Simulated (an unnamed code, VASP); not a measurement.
# Two plane-wave programs on Hf2N

```
CELL_PARAMETERS angstrom
-1.46569 1.46569 5.24074
1.46569 -1.46569 5.24074
1.46569 1.46569 -5.24074
ATOMIC_POSITIONS crystal
Hf 0.63259 0.63259 0.00000
Hf 0.36741 0.36741 0.00000
N 0.00000 0.00000 0.00000
```

Alike in both runs: functional PBE; k mesh 8 × 8 × 8; occupations gaussian, width 0.1 eV; no spin polarisation.

The unnamed code relaxed the structure, and its values are those at the end. VASP's run is a single point on that final structure, the one shown.

```csv
,VASP,unnamed code
version,VASP 6.6.1,unnamed code
potentials or method,"VASP PAW PBE potentials, release 64 (Hf_pv, N), cutoff 520 eV","scalar-relativistic, plane waves, PAW"
valence electrons in the cell,25,57
```

The unnamed code gave:

- gap on the k mesh at the Fermi level (eV): none
- pressure (GPa): 0.1
- rms of the force components (eV/Å): 0.008

Q: What did VASP give for the same quantities?

A: gap on the k mesh at the Fermi level (eV): none; pressure (GPa): -1.3; rms of the force components (eV/Å): 0.046.

A gap of «none» marks a metal or a gap that the smearing closes. The functional is the same, so the differences come from potentials, cutoffs and numerics. VASP's potentials hold 25 valence electrons a cell and the unnamed code's 57, so a difference there can come from the potentials and not from the codes.

The k mesh is coarse, so the values compare programs but aren't converged. Neither program's run includes spin-orbit coupling.
